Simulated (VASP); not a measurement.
# V (Im-3m) in VASP: a series of runs, part 2 of 2

VASP 6.6.1.

**4. Vibrations by perturbation theory, PBEsol, collinear spin, ferromagnetic start**

The input, INCAR:

```
ALGO = Normal
EDIFF = 1E-8
ENCUT = 520
GGA = PS
IBRION = 8
ISIF = 2
ISMEAR = -1
ISPIN = 2
LASPH = True
LCHARG = False
LMAXMIX = 4
LORBIT = 11
LREAL = False
LWAVE = False
MAGMOM = 2
NBANDS = 16
NELM = 150
NSW = 1
PREC = Accurate
SIGMA = 0.05
```

The input, KPOINTS:

```
k-points
0
Gamma
  10 10 10
```

The input, POSCAR:

```
V
1.0
   -1.5143500000      1.5143500000      1.5143500000
    1.5143500000     -1.5143500000      1.5143500000
    1.5143500000      1.5143500000     -1.5143500000
V
1
Direct
    0.0000000000      0.0000000000      0.0000000000
```

Potentials or basis: VASP PAW PBE potentials, release 64 (V_sv).

On the command line:

```console
> cat potpaw_PBE.64/V_sv/POTCAR > POTCAR
> mpirun -np 1 vasp_std > vasp.out
```

OUTCAR:

```text
EDIFF = 1E-8
   ENCUT = 520
   GGA = PS
   IBRION = 8
   ISIF = 2
   ISMEAR = -1
   ISPIN = 2
   LASPH = True
   LORBIT = 11
   LREAL = False
   NELM = 150
   NSW = 1
   PREC = Accurate

 ion  position               nearest neighbor table
   1  0.000  0.000  0.000-

  LATTYP: Found a body centered cubic cell.
 ALAT       =     3.0287000000

  Lattice vectors:

 A1 = (  -1.5143500000,   1.5143500000,   1.5143500000)
 A2 = (   1.5143500000,  -1.5143500000,   1.5143500000)
[... 1178 lines left out ...]
  1X    -0.040577    0.000000    0.000000
  1Y     0.000000   -0.040577    0.000000
  1Z     0.000000    0.000000   -0.040577

 Eigenvectors and eigenvalues of the dynamical matrix
 ----------------------------------------------------

   1 f  =    0.441224 THz     2.772293 2PiTHz   14.717651 cm-1     1.824755 meV
             X         Y         Z           dx          dy          dz
      0.000000  0.000000  0.000000     1.000000    0.000000    0.000000

   2 f  =    0.441224 THz     2.772293 2PiTHz   14.717651 cm-1     1.824755 meV
             X         Y         Z           dx          dy          dz
      0.000000  0.000000  0.000000     0.000000    1.000000    0.000000

   3 f  =    0.441224 THz     2.772293 2PiTHz   14.717651 cm-1     1.824755 meV
             X         Y         Z           dx          dy          dz
      0.000000  0.000000  0.000000     0.000000    0.000000    1.000000

--------------------------------------------------------------------------------------------------------

 ELASTIC MODULI CONTR FROM IONIC RELAXATION (kBar)
 Direction    XX          YY          ZZ          XY          YZ          ZX
 --------------------------------------------------------------------------------
 XX           0.0000      0.0000      0.0000      0.0000      0.0000      0.0000
 YY           0.0000      0.0000      0.0000      0.0000      0.0000      0.0000
 ZZ           0.0000      0.0000      0.0000      0.0000      0.0000      0.0000
 XY           0.0000      0.0000      0.0000      0.0000      0.0000      0.0000
 YZ           0.0000      0.0000      0.0000      0.0000      0.0000      0.0000
 ZX           0.0000      0.0000      0.0000      0.0000      0.0000      0.0000
 --------------------------------------------------------------------------------

 total charge

# of ion       s       p       d       tot
------------------------------------------
    1        2.335   6.221   3.042  11.597

 magnetization (x)

# of ion       s       p       d       tot
------------------------------------------
    1        0.000  -0.000  -0.000  -0.000
```

stdout:

```text
POSCAR found type information on POSCAR V
 POSCAR found :  1 types and       1 ions
 scaLAPACK will be used
 -----------------------------------------------------------------------------
|                                                                             |
|                                                                             |
|     You enforced a specific xc type in the INCAR file but a different       |
|     I HOPE YOU KNOW WHAT YOU ARE DOING!                                     |
|                                                                             |
 -----------------------------------------------------------------------------

 LDA part: xc-table for (Slater+PW92), standard interpolation
 POSCAR, INCAR and KPOINTS ok, starting setup
 FFT: planning ... GRIDC
 FFT: planning ... GRID_SOFT
 FFT: planning ... GRID
 WAVECAR not read
 entering main loop
 Linear response reoptimize wavefunctions to high precision
 Linear response DOF=           1
 Linear response progress:
 first order change of Fermi-energy  -0.28558E-03
 force on displaced ion       1 direction 1 :  -0.041   0.000   0.000
 Linear response finished
```

Wall time 66 s (1 thread of Intel Xeon Platinum 8488C (Sapphire Rapids), shared host); peak memory 0.2 GiB.

Results:

```yaml
Net_moment: 0.00 μB per cell
Valence_electrons_inside_the_program's_atomic_spheres: V 11.60
```

Caveat: the PAW data sets were made with another functional, which shifts forces and pressure a little.

**5. Elastic constants, PBEsol, collinear spin, ferromagnetic start**

The input, INCAR:

```
ALGO = Normal
EDIFF = 1E-8
ENCUT = 600
GGA = PS
IBRION = 6
ISIF = 3
ISMEAR = -1
ISPIN = 2
LASPH = T
LCHARG = F
LMAXMIX = 4
LORBIT = 11
LREAL = F
LWAVE = F
MAGMOM = 2
NBANDS = 16
NELM = 150
NFREE = 2
NSW = 1
POTIM = 0.015
PREC = Accurate
SIGMA = 0.05
```

KPOINTS is that of step 4.

POSCAR is that of step 4.

On the command line:

```console
> cat potpaw_PBE.64/V_sv/POTCAR > POTCAR
> mpirun -np 1 vasp_std > vasp.out
```

It took 7.8 min on 1 thread of Intel Xeon Platinum 8488C (Sapphire Rapids), shared host; peak memory 0.34 GiB.

It converged, with:

* Net moment: 0.00 μB per cell
* Valence electrons inside the program's atomic spheres: V 11.60
* Elastic constants C11, C12, C44: 246, 109, 25 GPa
* Voigt bulk modulus: 155 GPa

Elastic tensor in Voigt notation (GPa, in the Cartesian axes of the cell as first typed):
```
246 109 109   0   0   0
109 246 109   0   0   0
109 109 246   0   0   0
  0   0   0  25   0   0
  0   0   0   0  25   0
  0   0   0   0   0  25
```

Clamped-ion elastic tensor (GPa):
```
246 109 109   0   0   0
109 246 109   0   0   0
109 109 246   0   0   0
  0   0   0  25   0   0
  0   0   0   0  25   0
  0   0   0   0   0  25
```

Pressure term: the cell is under a tension of 11.3 GPa (a pressure of −11.3 GPa), the mean of the first three numbers on the first "in kB" line of OUTCAR. By the convention of its IBRION = 6 tables, VASP leaves the pressure out of the nine constants of the upper-left block (C11, C12, …, C33). The slopes of stress against strain, which give the moduli and decide stability, include it. So 11.3 GPa was taken from those nine, and the others, such as C44, are unchanged. That makes C11 246 GPa in place of 258, and the Voigt bulk modulus 155 GPa in place of 166.

Caveat: the cell is under stress, which shifts elastic constants; the PAW data sets were made with another functional, which shifts forces and pressure a little.

**6. Single point, PBE+U, non-collinear spin, typed start**

This run uses another cell than the first one: it holds 2 atoms, not 1.

The input, INCAR:

```
SYSTEM = V
PREC = Accurate ; ENCUT = 520
EDIFF = 1E-6 ; ISMEAR = -1
SIGMA = 0.05 ; LREAL = .False.
LASPH = .True. ; NELM = 150
ALGO = Fast ; ISIF = 2
LWAVE = .False. ; LCHARG = .False.
LNONCOLLINEAR = .True. ; MAGMOM = 0 0 2 0 0 -2
LORBIT = 11 ; LMAXMIX = 4
LDAU = .True. ; LDAUTYPE = 2
LDAUL = 2 ; LDAUU = 6
LDAUJ = 0 ; LDAUPRINT = 1
GGA = PE ; NBANDS = 38
```

The input, KPOINTS:

```
Automatic mesh
0
Gamma
  9 5 9
  0 0 0
```

The input, POSCAR:

```
V
1.0
    0.0000000000      0.0000000000      3.0287000000
    3.0287000000     -3.0287000000      0.0000000000
    1.5143500000      1.5143500000     -1.5143500000
V
2
Direct
    0.0000000000      0.0000000000      0.0000000000
    0.5000000000      0.5000000000      0.0000000000
```

Potentials or basis: VASP PAW PBE potentials, release 64 (V_sv).

On the command line:

```console
> cat potpaw_PBE.64/V_sv/POTCAR > POTCAR
> mpirun -np 1 vasp_ncl > vasp.out
```

Wall time 18 min (1 thread of Intel Xeon Platinum 8124M at 3.00GHz (Skylake/Cascade Lake), shared host); peak memory 0.28 GiB.

The run converged. Its results:

```
Free energy                                           : -7.6229 eV
Pressure                                              : 43.6 GPa
Band gap on the k mesh                                : zero (band 26 reaches 11.66 eV, above the bottom of band 27 at 9.79 eV)
Net moment                                            : 0.00 μB per cell
Valence electrons inside the program's atomic spheres : V 11.64
```

Stress tensor (GPa, compression positive):
```
42.78  5.78  0.00
 5.78 42.78  0.00
 0.00  0.00 45.19
```

Levels at points of the mesh, in eV from the Fermi level:
```
           k point  band 22  band 23  band 24  band 25  band 26  band 27  band 28  band 29  band 30  band 31
(0.00, 0.00, 0.00)    -3.39    -1.90    -1.90     0.43     0.43     0.47     0.47     2.26     2.26     2.76
```

Moments on the atoms (μB; x, y, z):
```
V    0.00  0.00  2.50
V    0.00  0.00 -2.50
```

Caveat: the U is typed as a test and isn't derived for this compound. The state reached can hang on the start; a lower one may exist.

**7. The runs side by side**

| task | level | potentials or basis | spin | U | cell | k mesh | cutoff (eV) | smearing | ions in elastic constants | gap on the mesh (eV) | pressure (GPa) | moment (μB) |
| --- | --- | --- | --- | --- | --- | --- | --- | --- | --- | --- | --- | --- |
| single point | RPBE+D4+U | VASP PAW PBE potentials, release 64 (V_sv) | collinear, ferromagnetic start | V d U = 6.2 eV | a = 2.623 Å, angles 109.5°, 1 atom | 12 × 12 × 12 | 520 | gaussian 0.05 eV | - | none | 52.2 | 2.30 |
| vibrations by perturbation theory | LDA | VASP PAW LDA potentials, release 64 (V_sv) | collinear, ferromagnetic start | - | a = 2.623 Å, angles 109.5°, 1 atom | 10 × 10 × 10 | 520 | fermi-dirac 0.1 eV | - | - | - | 0.00 |
| vibrations by perturbation theory | PBEsol | VASP PAW PBE potentials, release 64 (V_sv) | collinear, ferromagnetic start | - | a = 2.623 Å, angles 109.5°, 1 atom | 10 × 10 × 10 | 520 | fermi-dirac 0.05 eV | - | - | - | 0.00 |
| elastic constants | PBEsol | VASP PAW PBE potentials, release 64 (V_sv) | collinear, ferromagnetic start | - | a = 2.623 Å, angles 109.5°, 1 atom | 10 × 10 × 10 | 600 | fermi-dirac 0.05 eV | relaxed | - | - | 0.00 |
| single point | PBE+U | VASP PAW PBE potentials, release 64 (V_sv) | non-collinear, typed start | V d U = 6.0 eV | a = 3.029, b = 4.283, c = 2.623 Å, angles 90.0, 125.3, 90.0°, 2 atoms | 9 × 5 × 9 | 520 | fermi-dirac 0.05 eV | - | none | 43.6 | 0.00 |

Caveats: the PAW data sets were made with another functional, which shifts forces and pressure a little (some runs); the U is typed as a test and isn't derived for this compound (some runs); pairwise dispersion overbinds metals, which lowers pressure and volume (some runs); the cell is under stress, which shifts elastic constants (some runs).

Total energies depend on the potentials used, so only differences within one code and one set of settings carry meaning.
